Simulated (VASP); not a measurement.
# HgTe (P3_221) in VASP: settings compared, part 2 of 2

VASP 6.6.1. Earlier steps stand in the parts before.

## 3. Single point, PBEsol

This run uses another cell than the first one, of 29.86 Å³/atom, 1.070 times its volume.

The input, INCAR:

```
PREC     = Accurate       # precision mode
ENCUT    = 500            # plane-wave cutoff, eV
EDIFF    = 1E-6           # SCF threshold, eV
ISMEAR   = 0              # smearing method
SIGMA    = 0.01           # smearing width, eV
LREAL    = False          # projectors in reciprocal space
LASPH    = True           # aspherical terms in the spheres
NELM     = 120            # most SCF steps
ALGO     = Normal         # electronic algorithm
ISIF     = 2              # what is computed and relaxed
LWAVE    = False          # write WAVECAR
LCHARG   = False          # write CHGCAR
GGA      = PS             # functional
NBANDS   = 36             # bands
GGA_COMPAT= False
```

The input, KPOINTS:

```
Automatic mesh
0
Gamma
  6 6 2
```

The input, POSCAR:

```
HgTe
1.0
    4.5086205625     -0.0000027912      0.0000000000
   -2.2543078640      3.9045813388      0.0000000000
    0.0000000000      0.0000000000     10.1761391841
Hg Te
3 3
Direct
    0.6490132921      0.6490132921      0.0000000000
    0.3509867079      0.0000000000      0.6666666667
    0.0000000000      0.3509867079      0.3333333333
    0.5413708971      0.5413708971      0.5000000000
    0.4586291029      0.0000000000      0.1666666667
    0.0000000000      0.4586291029      0.8333333333
```

Potentials or basis: VASP PAW PBE potentials, release 64 (Hg, Te).

Started as:

```console
$ cat potpaw_PBE.64/Hg/POTCAR potpaw_PBE.64/Te/POTCAR > POTCAR
$ mpirun -np 1 vasp_std > vasp.out
```

OUTCAR:

```text
PREC = Accurate
   ENCUT = 500
   EDIFF = 1E-6
   ISMEAR = 0
   LREAL = False
   LASPH = True
   NELM = 120
   ISIF = 2
   GGA = PS

 ion  position               nearest neighbor table
   1  0.649  0.649  0.000-   6 2.73   5 2.73   6 3.11   5 3.11   5 3.60   6 3.60
   2  0.351  0.000  0.667-   6 2.73   4 2.73   6 3.11   4 3.11   6 3.60   4 3.60
   3  0.000  0.351  0.333-   5 2.73   4 2.73   5 3.11   4 3.11   5 3.60   4 3.60
   4  0.541  0.541  0.500-   3 2.73   2 2.73   3 3.11   2 3.11   2 3.60   3 3.60
   5  0.459  0.000  0.167-   3 2.73   1 2.73   3 3.11   1 3.11   3 3.60   1 3.60
   6  0.000  0.459  0.833-   2 2.73   1 2.73   2 3.11   1 3.11   2 3.60   1 3.60

  LATTYP: Found a hexagonal cell.
 ALAT       =     4.5086205625
 C/A-ratio  =     2.2570404945

  Lattice vectors:

 A1 = (   4.5086205625,  -0.0000027912,   0.0000000000)
 A2 = (  -2.2543078640,   3.9045813388,   0.0000000000)
 A3 = (   0.0000000000,   0.0000000000,  10.1761391841)

Analysis of symmetry for initial positions (statically):
=====================================================================
 Subroutine PRICEL returns:
 Original cell was already a primitive cell.

 Routine SETGRP: Setting up the symmetry group for a
 hexagonal supercell.

 Subroutine GETGRP returns: Found  6 space group operations
 (whereof  2 operations were pure point group operations)
 out of a pool of 24 trial point group operations.

The static configuration has the point symmetry C_2 .
 The point group associated with its full space group is D_3 .

Analysis of symmetry for dynamics (positions and initial velocities):
=====================================================================
 Subroutine PRICEL returns:
 Original cell was already a primitive cell.

 Routine SETGRP: Setting up the symmetry group for a
 hexagonal supercell.

 Subroutine GETGRP returns: Found  6 space group operations
 (whereof  2 operations were pure point group operations)
 out of a pool of 24 trial point group operations.

The dynamic configuration has the point symmetry C_2 .
 The point group associated with its full space group is D_3 .

 Subroutine INISYM returns: Found  6 space group operations
 (whereof  2 operations are pure point group operations),
 and found     1 'primitive' translations

----------------------------------------------------------------------------------------

                                     Primitive cell

  volume of cell :     179.1435

  direct lattice vectors                    reciprocal lattice vectors
     4.508620562 -0.000002791  0.000000000     0.221797409  0.128054611  0.000000000
    -2.254307864  3.904581339  0.000000000     0.000000159  0.256109496  0.000000000
     0.000000000  0.000000000 10.176139184     0.000000000  0.000000000  0.098269096

  length of vectors
     4.508620563  4.508620563 10.176139184     0.256109496  0.256109496  0.098269096

  position of ions in fractional coordinates (direct lattice)
     0.649013292  0.649013292  0.000000000
     0.350986708  0.000000000  0.666666667
     0.000000000  0.350986708  0.333333333
     0.541370897  0.541370897  0.500000000
[... 42 lines left out ...]
  0.333333  0.000000  0.000000      6.000000
  0.500000  0.000000  0.000000      3.000000
  0.166667  0.166667  0.000000      6.000000
  0.333333  0.166667  0.000000     12.000000
  0.333333  0.333333  0.000000      2.000000
  0.000000  0.000000  0.500000      1.000000
  0.166667  0.000000  0.500000      6.000000
  0.333333  0.000000  0.500000      6.000000
  0.500000  0.000000  0.500000      3.000000
  0.166667  0.166667  0.500000      6.000000
  0.333333  0.166667  0.500000     12.000000
  0.333333  0.333333  0.500000      2.000000
   k-points           NKPTS =     14   k-points in BZ     NKDIM =     14   number of bands    NBANDS=     36
   number of dos      NEDOS =    301   number of ions     NIONS =      6
   total plane-waves  NPLWV = 103680
   dimension x,y,z NGX =    36 NGY =   36 NGZ =   80
   dimension x,y,z NGXF=    72 NGYF=   72 NGZF=  160
   ions per type =               3   3
   NGX,Y,Z   is equivalent  to a cutoff of  13.27, 13.27, 13.07 a.u.
   NGXF,Y,Z  is equivalent  to a cutoff of  26.55, 26.55, 26.14 a.u.
 SYSTEM =  unknown system
   PREC   = accura    normal or accurate (medium, high low for compatibility)
   ISTART =      0    job   : 0-new  1-cont  2-samecut
   ICHARG =      2    charge: 1-file 2-atom 10-const
   ISPIN  =      1    spin polarized calculation?
   LNONCOLLINEAR =      F non collinear calculations
   LSORBIT =      F    spin-orbit coupling
   LASPH  =      T    aspherical Exc in radial PAW
   ENCUT  =  500.0 eV  36.75 Ry    6.06 a.u.   8.22  8.22 18.55*2*pi/ulx,y,z
   NELM   =    120;   NELMIN=  2; NELMDL= -5     # of ELM steps
   EDIFF  = 0.1E-05   stopping-criterion for ELM
   LREAL  =      F    real-space projection
   EDIFFG = 0.1E-04   stopping-criterion for IOM
   NSW    =      0    number of steps for IOM
   IBRION =     -1    ionic relax: 0-MD 1-quasi-New 2-CG
   NFREE  =      0    steps in history (QN), initial steepest desc. (CG)
   ISIF   =      2    stress and relaxation
   ISYM   =      2    0-nonsym 1-usesym 2-fastsym
   POTIM  = 0.5000    time-step for ionic-motion
   TEBEG  =    0.0;   TEEND  =   0.0 temperature during run
   PSTRESS=    0.0 pullay stress
   NELECT =      54.0000    total number of electrons
   NUPDOWN=      -1.0000    fix difference up-down
   EMIN   =  10.00;   EMAX   =-10.00  energy-range for DOS
   EFERMI =   0.00;   METHOD = LEGACY
   ISMEAR =     0;   SIGMA  =   0.01  broadening in eV -4-tet -1-fermi 0-gaus
   EFERMI_NEDOS =   21; number of points for ismear=-14 and -15
   IALGO  =     38    algorithm
   IMIX   =      4    mixing-type and parameters
     AMIX     =   0.40;   BMIX     =  1.00
     AMIX_MAG =   1.60;   BMIX_MAG =  1.00
  volume/ion in A,a.u.               =      29.86       201.49
  Fermi-wavevector in a.u.,A,eV,Ry     =   1.097672  2.074298 16.393426  1.204883
  Thomas-Fermi vector in A             =   2.234036
   LORBIT       =      0    0 simple, 1 ext, 2 COOP (PROOUT), +10 PAW based schemes
   GGA     = PS    functional components
   LHFCALC =     F    Hartree Fock is set to
   AEXX    =    0.0000 exact exchange contribution
   IVDW    =     0    specifies the selected vdW correction
   LEPSILON=     F    determine dielectric tensor
   LRPA    =     F    only Hartree local field effects (RPA)
 non-spin polarized calculation
 Gauss-broadening in eV      SIGMA  =   0.01
  energy-cutoff  :      500.00
  volume of cell :      179.14
 maximum number of plane-waves:      4578
 NGX is ok and might be reduce to    36
   NGX = 17   NGY = 17   NGZ = 37

 number of electron      54.0000002 magnetization

 Free energy of the ion-electron system (eV)
  ---------------------------------------------------
  ext. energy  EPLUGINS =         0.00000000
  ---------------------------------------------------
  free energy    TOTEN  =       -12.85962575 eV

  energy without entropy =      -12.85962575  energy(sigma->0) =      -12.85962575

 E-fermi :   4.0689     XC(G=0):  -9.7257

 val. band max:        3.9829912399   @ k =   0.0000   0.0000   0.5000
 cond. band min:       4.3601101502   @ k =   0.0000   0.0000   0.0000
 fundamental gap:      0.3771189103
 Fermi energy:         4.0689087087

 k-point     1 :       0.0000    0.0000    0.0000
  band No.  band energies     occupation
      1      -8.3239      2.00000
      2      -7.3922      2.00000
      3      -7.3922      2.00000
      4      -3.4911      2.00000
      5      -3.4911      2.00000
      6      -3.2518      2.00000
[... 535 lines left out ...]
     35      10.1371      0.00000
     36      10.1371      0.00000

------------------------ aborting loop because EDIFF is reached ----------------------------------------

  FORCE on cell =-STRESS in cart. coord.  units (eV):
  Direction    XX          YY          ZZ          XY          YZ          ZX
  --------------------------------------------------------------------------------------
  -------------------------------------------------------------------------------------
  Total        0.2319322      0.2319322      0.2464154     -0.0000000     -0.0000000      0.0000000
  in kB        2.0742952      2.0742952      2.2038264     -0.0000000     -0.0000000      0.0000000
  external PRESSURE =       2.1174723 kB  Pullay stress =       0.0000000 kB

 VOLUME and BASIS-vectors are now :
 -----------------------------------------------------------------------------
  energy-cutoff  :      500.00
  volume of cell :      179.14
      direct lattice vectors                 reciprocal lattice vectors
     4.508620562 -0.000002791  0.000000000     0.221797409  0.128054611  0.000000000
    -2.254307864  3.904581339  0.000000000     0.000000159  0.256109496  0.000000000
     0.000000000  0.000000000 10.176139184     0.000000000  0.000000000  0.098269096

 POSITION                                       TOTAL-FORCE (eV/Angst)
 -----------------------------------------------------------------------------------
      1.46308      2.53412      0.00000        -0.002815     -0.004876      0.000000
      1.58247     -0.00000      6.78409         0.005630     -0.000000     -0.000000
     -0.79123      1.37046      3.39205        -0.002815      0.004876      0.000000
      1.22042      2.11383      5.08807         0.018294      0.031687      0.000000
      2.06778     -0.00000      1.69602        -0.036589      0.000000      0.000000
     -1.03389      1.79075      8.48012         0.018294     -0.031687      0.000000
 -----------------------------------------------------------------------------------
    total drift:                                0.000004      0.000008      0.000000

  FREE ENERGIE OF THE ION-ELECTRON SYSTEM (eV)
  ---------------------------------------------------
  free  energy   TOTEN  =       -12.8596257484 eV

  energy  without entropy=      -12.8596257484  energy(sigma->0) =      -12.85962575
```

Wall time 2 min (1 thread of Intel Xeon 6975P-C, shared host); peak memory 0.33 GiB.

What came out:

```yaml
Free_energy: -12.8596 eV
Pressure: 0.2 GPa
Largest_force: 0.037 eV/Å
Band_gap_on_the_k_mesh: 0.38 eV, indirect (least direct gap 0.60 eV)
```

Forces in eV/Å, atoms in the order of the input:
```
Hg  -0.003 -0.005  0.000
Hg   0.006  0.000  0.000
Hg  -0.003  0.005  0.000
Te   0.018  0.032  0.000
Te  -0.037  0.000  0.000
Te   0.018 -0.032  0.000
```

Levels at points of the mesh, in eV from the valence-band top:
| k point | band 23 | band 24 | band 25 | band 26 | band 27 | band 28 | band 29 | band 30 | band 31 | band 32 |
| --- | --- | --- | --- | --- | --- | --- | --- | --- | --- | --- |
| (0.00, 0.00, 0.00) | -1.22 | -1.22 | -0.23 | -0.23 | -0.23 | 0.38 | 2.07 | 2.07 | 3.23 | 3.23 |
| (0.50, 0.00, 0.00) | -2.50 | -2.31 | -1.55 | -1.17 | -0.96 | 0.44 | 1.26 | 1.65 | 2.76 | 3.93 |
| (0.00, 0.00, 0.50) | -1.34 | -1.27 | -0.27 | -0.27 | 0.00 | 1.34 | 1.34 | 1.99 | 2.72 | 4.02 |
| (0.50, 0.00, 0.50) | -2.67 | -2.10 | -2.08 | -1.23 | -0.97 | 0.80 | 1.27 | 2.34 | 2.87 | 3.78 |

Caveat: the PAW data sets were made with another functional, which shifts forces and pressure a little; spin-orbit coupling is left out, which moves the levels of the heavy elements.

## 4. Single point, BLYP+D3(BJ)

This run uses another cell than the first one, of 30.46 Å³/atom, 1.092 times its volume.

The input, INCAR:

```
SYSTEM = HgTe
AGGAC = 1.0
AGGAX = 1.0
ALDAC = 0.0
ALDAX = 1.0
ALGO = Normal
EDIFF = 1E-6
ENCUT = 500
GGA = B5
GGA_COMPAT = .FALSE.
ISIF = 2
ISMEAR = 0
IVDW = 12
LASPH = .TRUE.
LCHARG = .TRUE.
LELF = .TRUE.
LREAL = .FALSE.
LVHAR = .TRUE.
LWAVE = .FALSE.
NBANDS = 36
NELM = 120
PREC = Accurate
SIGMA = 0.01
VDW_A1 = 0.4298
VDW_A2 = 4.2359
VDW_S6 = 1.0
VDW_S8 = 2.6996
```

The input, KPOINTS:

```
k-points
0
G
  6 6 2
  0 0 0
```

The input, POSCAR:

```
HgTe
1.0
    4.5039862451     -0.0000027884      0.0000000000
   -2.2519907078      3.9005679007      0.0000000000
    0.0000000000      0.0000000000     10.4025769762
Hg Te
3 3
Direct
    0.6639224096      0.6639224096      0.0000000000
    0.3360775904      0.0000000000      0.6666666667
    0.0000000000      0.3360775904      0.3333333333
    0.5498486968      0.5498486968      0.5000000000
    0.4501513032      0.0000000000      0.1666666667
    0.0000000000      0.4501513032      0.8333333333
```

Started as:

```console
$ cat potpaw_PBE.64/Hg/POTCAR potpaw_PBE.64/Te/POTCAR > POTCAR
$ mpirun -np 1 vasp_std > vasp.out
```

It used 130 s of CPU time on 1 thread of Intel Xeon 6975P-C, with other jobs on the host.

It converged, with:

* Free energy: -12.7755 eV
* Pressure: 0.3 GPa
* Largest force: 0.055 eV/Å
* Band gap on the k mesh: 0.35 eV, indirect (least direct gap 0.61 eV)
* Dispersion energy per atom: -0.955 eV

Forces in eV/Å, atoms in the order of the input:
```
Hg  -0.006 -0.011  0.000
Hg   0.013  0.000  0.000
Hg  -0.006  0.011  0.000
Te   0.027  0.048  0.000
Te  -0.055  0.000  0.000
Te   0.027 -0.048  0.000
```

Levels at points of the mesh, in eV from the valence-band top:
```
           k point  band 25  band 26  band 27  band 28  band 29  band 30
(0.00, 0.00, 0.00)    -0.28    -0.12    -0.12     0.50     2.25     2.25
(0.50, 0.00, 0.00)    -1.40    -1.00    -0.81     0.35     1.41     1.63
(0.00, 0.00, 0.50)    -0.14    -0.14     0.00     1.35     1.35     2.43
(0.50, 0.00, 0.50)    -1.92    -1.02    -0.84     0.80     1.15     2.62
```

Caveat: the PAW data sets were made with another functional, which shifts forces and pressure a little; spin-orbit coupling is left out, which moves the levels of the heavy elements. A k mesh can miss the band edges.

## 5. Summary

| level | cell | gap on the mesh (eV) | pressure (GPa) | largest force (eV/Å) |
| --- | --- | --- | --- | --- |
| PBEsol+D3(BJ) | a = 4.389, b = 4.389, c = 10.034 Å, angles 90.0, 90.0, 120.0°, 6 atoms | 0.19 | 0.2 | 0.03 |
| PBEsol | a = 4.509, b = 4.509, c = 10.176 Å, angles 90.0, 90.0, 120.0°, 6 atoms | 0.38 | 0.2 | 0.04 |
| BLYP+D3(BJ) | a = 4.504, b = 4.504, c = 10.403 Å, angles 90.0, 90.0, 120.0°, 6 atoms | 0.35 | 0.3 | 0.05 |

Alike in all rows: task single point; potentials or basis VASP PAW PBE potentials, release 64 (Hg, Te); no spin polarisation; k mesh 6 × 6 × 2; cutoff (eV) 500; smearing gaussian 0.01 eV.

Caveats: the PAW data sets were made with another functional, which shifts forces and pressure a little; spin-orbit coupling is left out, which moves the levels of the heavy elements.

Absolute energies hang on the potentials; compare differences alone.
